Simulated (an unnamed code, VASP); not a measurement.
**Two plane-wave programs on Pt**

```
Pt
1.0
     2.80729    0.00000    0.00000
     0.00000    6.87644    0.00000
     0.00000    0.00000   24.72475
Pt
13
Direct
  0.50000 0.66667 0.30334
  0.00000 0.33333 0.33612
  0.50000 0.00000 0.36889
  0.00000 0.66667 0.40167
  0.50000 0.33333 0.43445
  0.00000 0.00000 0.46722
  0.50000 0.66667 0.50000
  0.00000 0.33333 0.53278
  0.50000 0.00000 0.56555
  0.00000 0.66667 0.59833
  0.50000 0.33333 0.63111
  0.00000 0.00000 0.66388
  0.50000 0.66667 0.69666
```

Alike in both runs: task single point; functional PBE; k mesh 12 × 5 × 1; occupations gaussian, width 0.1 eV; no spin polarisation.

|  | VASP | unnamed code |
| --- | --- | --- |
| version | VASP 6.6.1 | unnamed code |
| potentials or method | VASP PAW PBE potentials, release 64 (Pt) | scalar-relativistic, plane waves, PAW |
| plane-wave cutoff (eV) | 520 | 420 |
| valence electrons in the cell | 130 | 234 |

```tsv
	VASP	unnamed code	unnamed code less VASP
gap on the k mesh at the Fermi level (eV)	none	none	-
rms of the force components (eV/Å)	0.296	0.298	+0.0012
```

Atom by atom the forces differ by 0.008 eV/Å (rms over components). A gap of «none» marks a metal or a gap that the smearing closes. With one functional, cell and mesh, what is left measures potentials, basis and numerics. VASP's potentials hold 130 valence electrons a cell and the unnamed code's 234, so a difference there can come from the potentials and not from the codes. The unnamed code's warnings: xc potential rough in thin density.

Neither program's run includes spin-orbit coupling.

Time and hardware:

|  | VASP | unnamed code |
| --- | --- | --- |
| wall time | not given | 34 s |
| run on | 1 core | 8 threads |
| processor | Intel Xeon 6975P-C (Granite Rapids) | Arm Neoverse V2 |
| launch command | `mpirun -np 1 vasp_std > vasp.out` | `dft run input.yaml --threads 8 --pin off --max-ram 15360MiB --backend cpu --events-out ev --progress --plain --runs-dir out` |

Each time is that of a single run on a shared host, so it is rough. A run may also have computed things that aren't shown. The unnamed code was a development build. These times show the scale of the cost.
